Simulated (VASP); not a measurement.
# Ni (P6_3/mmc) in VASP: further runs, part 2 of 2

VASP 6.6.1.

## 3. Single point, LDA, collinear spin, ferromagnetic start (volume scaled by 1.04)

Contents of INCAR:

```
SYSTEM = Ni
  PREC = Accurate
  ENCUT = 520
  EDIFF = 1E-6
  ISMEAR = -1
  SIGMA = 0.05
  LREAL = .False.
  LASPH = .True.
  NELM = 150
  ALGO = Fast
  ISIF = 2
  LWAVE = .False.
  LCHARG = .True.
  ISPIN = 2
  MAGMOM = 1 1
  LORBIT = 11
  LMAXMIX = 4
  GGA = CA
  LELF = .True.
  LVHAR = .True.
  NBANDS = 21
```

Contents of KPOINTS:

```
regular mesh
0
Gamma
  12 12 7
  0 0 0
```

Contents of POSCAR:

```
Ni
1.0
    2.4802374197      0.0000000000      0.0000000000
   -1.2401187098      2.1479486129      0.0000000000
    0.0000000000      0.0000000000      4.1264032895
Ni
2
Direct
    0.6666666667      0.3333333333      0.7500000000
    0.3333333333      0.6666666667      0.2500000000
```

Potentials or basis: VASP PAW LDA potentials, release 64 (Ni).

On the command line:

```sh
cat potpaw_LDA.64/Ni/POTCAR > POTCAR
mpirun -np 1 vasp_std > vasp.out
```

OUTCAR:

```text
SYSTEM = Ni
   PREC = Accurate
   ENCUT = 520
   EDIFF = 1E-6
   ISMEAR = -1
   LREAL = .False.
   LASPH = .True.
   NELM = 150
   ISIF = 2
   ISPIN = 2
   LORBIT = 11
   GGA = CA

 ion  position               nearest neighbor table
   1  0.667  0.333  0.750-   2 2.51   2 2.51   2 2.51   2 2.51   2 2.51   2 2.51
   2  0.333  0.667  0.250-   1 2.51   1 2.51   1 2.51   1 2.51   1 2.51   1 2.51

  LATTYP: Found a hexagonal cell.
 ALAT       =     2.4802374197
 C/A-ratio  =     1.6637130207

  Lattice vectors:

 A1 = (   2.4802374197,   0.0000000000,   0.0000000000)
 A2 = (  -1.2401187098,   2.1479486129,   0.0000000000)
[... 1369 lines left out ...]

 VOLUME and BASIS-vectors are now :
 -----------------------------------------------------------------------------
  energy-cutoff  :      520.00
  volume of cell :       21.98
      direct lattice vectors                 reciprocal lattice vectors
     2.480237420  0.000000000  0.000000000     0.403187208  0.232780243  0.000000000
    -1.240118710  2.147948613  0.000000000     0.000000000  0.465560486  0.000000000
     0.000000000  0.000000000  4.126403289     0.000000000  0.000000000  0.242341800

 POSITION                                       TOTAL-FORCE (eV/Angst)
 -----------------------------------------------------------------------------------
      1.24012      0.71598      3.09480        -0.000000      0.000000      0.000000
     -0.00000      1.43197      1.03160         0.000000     -0.000000      0.000000
 -----------------------------------------------------------------------------------
    total drift:                               -0.000000      0.000000     -0.000000

  FREE ENERGIE OF THE ION-ELECTRON SYSTEM (eV)
  ---------------------------------------------------
  free  energy   TOTEN  =       -13.0045099989 eV

  energy  without entropy=      -12.9664108764  energy(sigma->0) =      -12.98546044

 total charge

# of ion       s       p       d       tot
------------------------------------------
    1        0.494   0.486   8.324   9.304
    2        0.494   0.486   8.324   9.304
--------------------------------------------------
tot          0.988   0.972  16.647  18.608

 magnetization (x)

# of ion       s       p       d       tot
------------------------------------------
    1       -0.004  -0.018   0.632   0.611
    2       -0.004  -0.018   0.632   0.611
--------------------------------------------------
tot         -0.008  -0.036   1.265   1.221
```

Run time: 34 s. Hardware: 1 thread of Intel Xeon 6975P-C (Granite Rapids), shared host; peak memory 0.16 GiB.

Results:

```yaml
Free_energy: -13.0045 eV
Pressure: -17.8 GPa
Net_moment: 1.21 μB per cell
Site_moments: Ni +0.61 μB
Valence_electrons_inside_the_program's_atomic_spheres: Ni 9.30
```

Levels at points of the mesh, in eV from the Fermi level:
Spin up:
```
           k point  band 9  band 10  band 11  band 12  band 13  band 14
(0.00, 0.00, 0.00)   -1.52    -0.63    -0.63    -0.43     5.37    22.82
(0.50, 0.00, 0.00)   -0.47    -0.39     1.24     3.09     9.19     9.65
```
Spin down:
```tsv
k point	band 7	band 8	band 9	band 10	band 11	band 12	band 13	band 14
(0.00, 0.00, 0.00)	-1.40	-0.93	-0.93	-0.41	0.00	0.00	5.74	22.80
(0.50, 0.00, 0.00)	-1.41	0.16	0.16	0.28	1.67	3.44	9.35	9.80
```

Caveat: the cell differs from its parent crystal (volume scaled by 1.04).

## 4. Single point, LDA, collinear spin, ferromagnetic start (volume scaled by 1.06)

Contents of INCAR:

```
ALGO = Fast
EDIFF = 1E-6
ENCUT = 520
GGA = CA
ISIF = 2
ISMEAR = -1
ISPIN = 2
LASPH = True
LCHARG = False
LMAXMIX = 4
LORBIT = 11
LREAL = False
LWAVE = False
MAGMOM = 1 1
NBANDS = 21
NELM = 150
PREC = Accurate
SIGMA = 0.05
```

Contents of KPOINTS:

```
k-points
0
Gamma
  12 12 7
```

Contents of POSCAR:

```
Ni
1.0
    2.4960355362      0.0000000000      0.0000000000
   -1.2480177681      2.1616301831      0.0000000000
    0.0000000000      0.0000000000      4.1526868216
Ni
2
Direct
    0.6666666667      0.3333333333      0.7500000000
    0.3333333333      0.6666666667      0.2500000000
```

On the command line:

```sh
cat potpaw_LDA.64/Ni/POTCAR > POTCAR
mpirun -np 1 vasp_std > vasp.out
```

It took 31 s on 1 thread of Intel Xeon 6975P-C (Granite Rapids), shared host; peak memory 0.16 GiB.

The run converged. Its results:

| Item | Value |
| --- | --- |
| Free energy | -12.9538 eV |
| Pressure | -20.6 GPa |
| Net moment | 1.23 μB per cell |
| Site moments | Ni +0.62 μB |
| Valence electrons inside the program's atomic spheres | Ni 9.27 |

Stress tensor (GPa, compression positive):
```
-19.63   0.00   0.00
  0.00 -19.63   0.00
  0.00   0.00 -22.45
```

Levels at points of the mesh, in eV from the Fermi level:
Spin up:
| k point | band 8 | band 9 | band 10 | band 11 | band 12 | band 13 | band 14 | band 15 |
| --- | --- | --- | --- | --- | --- | --- | --- | --- |
| (0.00, 0.00, 0.00) | -1.50 | -1.50 | -0.63 | -0.63 | -0.40 | 5.23 | 22.65 | 24.18 |
| (0.50, 0.00, 0.00) | -0.51 | -0.48 | -0.41 | 1.21 | 3.02 | 9.07 | 9.50 | 12.18 |
Spin down:
| k point | band 8 | band 9 | band 10 | band 11 | band 12 | band 13 |
| --- | --- | --- | --- | --- | --- | --- |
| (0.00, 0.00, 0.00) | -0.90 | -0.90 | -0.37 | 0.00 | 0.00 | 5.61 |
| (0.50, 0.00, 0.00) | 0.16 | 0.16 | 0.27 | 1.64 | 3.38 | 9.23 |

Caveat: the cell differs from its parent crystal (volume scaled by 1.06).

## 5. Single point, PBE+D4, collinear spin, ferromagnetic start

This run uses another cell than the first one, of 10.60 Å³/atom, 0.984 times its volume.

Contents of INCAR:

```
SYSTEM = Ni
PREC     = Accurate       ! precision mode
ENCUT    = 520            ! plane-wave cutoff, eV
EDIFF    = 1E-6           ! SCF threshold, eV
ISMEAR   = -1             ! smearing method
SIGMA    = 0.05           ! smearing width, eV
LREAL    = .FALSE.        ! projectors in reciprocal space
LASPH    = .TRUE.         ! aspherical terms in the spheres
NELM     = 150            ! most SCF steps
ALGO     = Normal         ! electronic algorithm
ISIF     = 2              ! what is computed and relaxed
LWAVE    = .FALSE.        ! write WAVECAR
LCHARG   = .FALSE.        ! write CHGCAR
ISPIN    = 2              ! spin polarisation
MAGMOM   = 1 1            ! initial moments
LORBIT   = 11             ! projections on sites
LMAXMIX  = 4              ! l up to which the mixer works
GGA      = PE             ! functional
IVDW     = 13             ! dispersion correction
NBANDS   = 21             ! bands
```

Contents of KPOINTS:

```
regular mesh
0
G
  12 12 7
  0 0 0
```

Contents of POSCAR:

```
Ni
1.0
    2.4635745356      0.0000000000      0.0000000000
   -1.2317872678      2.1335181319      0.0000000000
    0.0000000000      0.0000000000      4.0343840893
Ni
2
Direct
    0.6666666667      0.3333333333      0.7500000000
    0.3333333333      0.6666666667      0.2500000000
```

Potentials or basis: VASP PAW PBE potentials, release 64 (Ni).

On the command line:

```sh
cat potpaw_PBE.64/Ni/POTCAR > POTCAR
mpirun -np 1 vasp_std > vasp.out
```

Wall time 40 s (1 thread of Intel Xeon Platinum 8488C (Sapphire Rapids), shared host); peak memory 0.16 GiB.

It converged, with:

| Quantity | Value |
| --- | --- |
| Free energy | -11.8227 eV |
| Pressure | -0.3 GPa |
| Net moment | 1.28 μB per cell |
| Site moments | Ni +0.65 μB |
| Valence electrons inside the program's atomic spheres | Ni 9.36 |
| Dispersion energy per atom | -0.466 eV |

Levels at points of the mesh, in eV from the Fermi level:
Spin up:
```csv
k point,band 9,band 10,band 11,band 12,band 13,band 14
"(0.00, 0.00, 0.00)",-1.72,-0.74,-0.74,-0.40,5.79,22.81
"(0.50, 0.00, 0.00)",-0.55,-0.51,1.17,3.10,9.47,10.05
```
Spin down:
```
           k point  band 8  band 9  band 10  band 11  band 12  band 13
(0.00, 0.00, 0.00)   -1.04   -1.04    -0.45    -0.02    -0.02     6.21
(0.50, 0.00, 0.00)    0.15    0.18     0.28     1.66     3.49     9.59
```

Caveat: pairwise dispersion overbinds metals, which lowers pressure and volume.

## 6. Single point, PBEsol

This run uses another cell than the first one, of 10.57 Å³/atom, 0.980 times its volume.

Contents of INCAR:

```
PREC     = Accurate       # precision mode
ENCUT    = 520            # plane-wave cutoff, eV
EDIFF    = 1E-6           # SCF threshold, eV
ISMEAR   = -1             # smearing method
SIGMA    = 0.05           # smearing width, eV
LREAL    = False          # projectors in reciprocal space
LASPH    = True           # aspherical terms in the spheres
NELM     = 60             # most SCF steps
ALGO     = Normal         # electronic algorithm
ISIF     = 2              # what is computed and relaxed
LWAVE    = False          # write WAVECAR
LCHARG   = False          # write CHGCAR
GGA      = PS             # functional
NBANDS   = 17             # bands
```

Contents of KPOINTS:

```
Automatic mesh
0
Gamma
  12 12 7
```

Contents of POSCAR:

```
Ni
1.0
    2.4480228978      0.0000000000      0.0000000000
   -1.2240114489      2.1200500186      0.0000000000
    0.0000000000      0.0000000000      4.0728075700
Ni
2
Direct
    0.6666666667      0.3333333333      0.7500000000
    0.3333333333      0.6666666667      0.2500000000
```

Potentials or basis: VASP PAW PBE potentials, release 64 (Ni).

On the command line:

```sh
cat potpaw_PBE.64/Ni/POTCAR > POTCAR
mpirun -np 1 vasp_std > vasp.out
```

It took 9.6 s on 1 thread of Intel Xeon 6975P-C (Granite Rapids), shared host; peak memory 0.13 GiB.

It converged, with:

* Free energy: -12.1383 eV
* Pressure: -4.2 GPa
* Band gap on the k mesh: zero (band 10 reaches 9.56 eV, above the bottom of band 11 at 9.07 eV)

Stress tensor (GPa, compression positive):
```
-3.66  0.00  0.00
 0.00 -3.66  0.00
 0.00  0.00 -5.37
```

Levels at points of the mesh, in eV from the Fermi level:
```csv
k point,band 7,band 8,band 9,band 10,band 11,band 12,band 13,band 14
"(0.00, 0.00, 0.00)",-1.60,-1.09,-1.09,-0.42,-0.13,-0.13,5.98,23.18
"(0.50, 0.00, 0.00)",-1.59,0.01,0.04,0.13,1.64,3.55,9.64,10.19
```

Caveat: the PAW data sets were made with another functional, which shifts forces and pressure a little; the run has no spin polarisation. Spin polarisation is off, so any magnetic state and its effect on volume and gap are missing.

## 7. Overview

```csv
level,potentials or basis,spin,cell,gap on the mesh (eV),pressure (GPa),moment (μB)
LDA,"VASP PAW LDA potentials, release 64 (Ni)","collinear, ferromagnetic start","a = 2.464, b = 2.464, c = 4.100 Å, angles 90.0, 90.0, 120.0°, 2 atoms",none,-14.6,1.19
LDA,"VASP PAW LDA potentials, release 64 (Ni)","collinear, ferromagnetic start","a = 2.480, b = 2.480, c = 4.126 Å, angles 90.0, 90.0, 120.0°, 2 atoms",none,-17.8,1.21
LDA,"VASP PAW LDA potentials, release 64 (Ni)","collinear, ferromagnetic start","a = 2.496, b = 2.496, c = 4.153 Å, angles 90.0, 90.0, 120.0°, 2 atoms",none,-20.6,1.23
PBE+D4,"VASP PAW PBE potentials, release 64 (Ni)","collinear, ferromagnetic start","a = 2.464, b = 2.464, c = 4.034 Å, angles 90.0, 90.0, 120.0°, 2 atoms",none,-0.3,1.28
PBEsol,"VASP PAW PBE potentials, release 64 (Ni)",off,"a = 2.448, b = 2.448, c = 4.073 Å, angles 90.0, 90.0, 120.0°, 2 atoms",none,-4.2,-
```

Alike in all rows: task single point; k mesh 12 × 12 × 7; cutoff (eV) 520; smearing fermi-dirac 0.05 eV.

Caveats: pairwise dispersion overbinds metals, which lowers pressure and volume (some runs); the PAW data sets were made with another functional, which shifts forces and pressure a little (some runs).

Absolute energies hang on the potentials; compare differences alone.
